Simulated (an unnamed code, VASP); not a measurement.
# Two plane-wave programs on Te

```
CELL_PARAMETERS angstrom
4.47848 0.00000 0.00000
-2.23924 3.87848 0.00000
0.00000 0.00000 5.93039
ATOMIC_POSITIONS crystal
Te 0.26364 0.00000 0.33333
Te 0.00000 0.26364 0.66667
Te 0.73636 0.73636 0.00000
```

Alike in both runs: functional r2SCAN; dispersion D3(BJ); k mesh 9 × 9 × 6; occupations gaussian, width 0.02 eV; no spin polarisation.

The unnamed code relaxed the structure, and its values are those at the end. VASP's run is a single point on that final structure, the one shown.

|  | VASP | unnamed code |
| --- | --- | --- |
| version | VASP 6.6.1 | unnamed code |
| potentials or method | VASP PAW PBE potentials, release 64 (Te) | scalar-relativistic, plane waves, PAW |
| plane-wave cutoff (eV) | 520 | 500 |
| valence electrons in the cell | 18 | 48 |

|  | VASP | unnamed code | unnamed code less VASP |
| --- | --- | --- | --- |
| gap on the k mesh at the Fermi level (eV) | 0.36 | 0.39 | +0.031 |
| least direct gap on the mesh (eV) | 0.36 | 0.39 | +0.031 |
| pressure (GPa) | 0.0 | 0.0 | -0.03 |
| rms of the force components (eV/Å) | 0.015 | 0.002 | -0.0136 |

VASP's potentials were made for PBE, not for r2SCAN. VASP's potentials hold 18 valence electrons a cell and the unnamed code's 48, so a difference there can come from the potentials and not from the codes. The unnamed code's warnings: dispersion damping borrowed.

Neither program's run includes spin-orbit coupling.

Run times:

|  | unnamed code | VASP |
| --- | --- | --- |
| wall time | 173 s | not given |
| run on | 2 threads | 1 core |
| processor | Intel Xeon at 2.5 GHz (Skylake/Cascade Lake) | Intel Xeon 6975P-C (Granite Rapids) |
| launch command | `dft run input.yaml --threads 2 --pin off --max-ram 5120MiB --backend cpu --events-out ev --progress --plain --runs-dir out` | `mpirun -np 1 vasp_std > vasp.out` |

Each run was timed once on a host shared with other jobs, which can slow it. The unnamed code's time covers its whole relaxation, of 5 steps. The unnamed code was a development build. These times show the scale of the cost.
